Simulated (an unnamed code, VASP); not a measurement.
# SnS: VASP beside the unnamed code

File POSCAR:

```
SnS
1.0
   11.4455091705      0.0000000000      0.0000000000
    0.0000000000      4.0232845669      0.0000000000
    0.0000000000      0.0000000000      4.4542011089
Sn S
4 4
Direct
    0.1215423555      0.2500000000      0.1300059133
    0.3784576445      0.7500000000      0.6300059133
    0.6215423555      0.2500000000      0.3699940867
    0.8784576445      0.7500000000      0.8699940867
    0.8498958213      0.2500000000      0.4774431144
    0.6501041787      0.7500000000      0.9774431144
    0.3498958213      0.2500000000      0.0225568856
    0.1501041787      0.7500000000      0.5225568856
```

INCAR.step1

```
ALGO = Normal
EDIFF = 1E-5
ENCUT = 550
GGA = PE
GGA_COMPAT = False
ISMEAR = 0
LASPH = True
LCHARG = False
LREAL = False
LWAVE = True
NBANDS = 50
NELM = 120
PREC = Accurate
SIGMA = 0.02
```

The input INCAR.step2:

```
ALGO = Normal
EDIFF = 1E-6
ENCUT = 550
GGA_COMPAT = False
ISIF = 2
ISMEAR = 0
ISTART = 1
LASPH = True
LCHARG = False
LMIXTAU = True
LREAL = False
LWAVE = False
METAGGA = R2SCAN
NBANDS = 50
NELM = 120
PREC = Accurate
SIGMA = 0.02
```

File KPOINTS:

```
k-points
0
Gamma
  4 8 6
```

Input for the unnamed code:

```yaml
crystal:
  lattice:
    - [11.4455091705, 0.0, 0.0]
    - [0.0, 4.0232845669, 0.0]
    - [0.0, 0.0, 4.4542011089]
  atoms:
    - { symbol: Sn, position: [0.1215423555, 0.25, 0.1300059133] }
    - { symbol: Sn, position: [0.3784576445, 0.75, 0.6300059133] }
    - { symbol: Sn, position: [0.6215423555, 0.25, 0.3699940867] }
    - { symbol: Sn, position: [0.8784576445, 0.75, 0.8699940867] }
    - { symbol: S, position: [0.8498958213, 0.25, 0.4774431144] }
    - { symbol: S, position: [0.6501041787, 0.75, 0.9774431144] }
    - { symbol: S, position: [0.3498958213, 0.25, 0.0225568856] }
    - { symbol: S, position: [0.1501041787, 0.75, 0.5225568856] }
basis:
  ecutwfc: 500
kpoints:
  mp_grid: { grid: [4, 8, 6] }
  band_path:
    path:
      - [[0.0, 0.0, 0.0], [0.5, 0.0, 0.0], [0.5, 0.5, 0.0], [0.0, 0.5, 0.0], [0.0, 0.0, 0.0], [0.0, 0.0, 0.5], [0.5, 0.0, 0.5], [0.5, 0.5, 0.5], [0.0, 0.5, 0.5], [0.0, 0.0, 0.5]]
      - [[0.5, 0.0, 0.0], [0.5, 0.0, 0.5]]
      - [[0.0, 0.5, 0.0], [0.0, 0.5, 0.5]]
      - [[0.5, 0.5, 0.0], [0.5, 0.5, 0.5]]
    npoints: 14
hamiltonian:
  xc: r2scan
scf:
  occupations: { method: gaussian, width: 0.02 }
  n_extra_bands: 20
output:
  forces: true
  stress: true
  eigenvalues: true
  populations: true
  dos: { projected: true, de: 0.02, nscf_kmesh: { grid: [6, 12, 9] } }
  bader: true
  write_density: true
  write_potential: true
  elf: true
  volumetric_format: npy
```

Alike in both runs: task single point; functional r2SCAN; k mesh 4 × 8 × 6; occupations gaussian, width 0.02 eV; no spin polarisation.

```csv
,VASP,unnamed code
version,VASP 6.6.1,unnamed code
potentials or method,"VASP PAW PBE potentials, release 64 (Sn_d, S)","scalar-relativistic, plane waves, PAW"
plane-wave cutoff (eV),550,500
valence electrons in the cell,80,80
```

The unnamed code gave:

```
gap on the k mesh at the Fermi level (eV)                     : 1.27
least direct gap on the mesh (eV)                             : 1.62
pressure (GPa)                                                : -1.2
traceless stress, the component that is largest in VASP (GPa) : 0.28
rms of the force components (eV/Å)                            : 0.120
```

Task: What did VASP give for the same quantities?

Result: gap on the k mesh at the Fermi level (eV): 1.27; least direct gap on the mesh (eV): 1.61; pressure (GPa): -1.2; traceless stress, the component that is largest in VASP (GPa): 0.29; rms of the force components (eV/Å): 0.113.

VASP's potentials were made for PBE, not for r2SCAN. Atom by atom the forces differ by 0.007 eV/Å (rms over components).

How long it took:

- unnamed code: 227 s of wall time on 2 threads of an Intel Xeon Platinum 8259CL (Skylake/Cascade Lake), started by `dft run input.yaml --threads 2 --pin off --max-ram 5120MiB --backend cpu --events-out ev --progress --plain --runs-dir out`.

Each time is that of a single run on a host shared with other jobs, which can slow it. A time includes anything else that the run computed. The unnamed code was a development build.
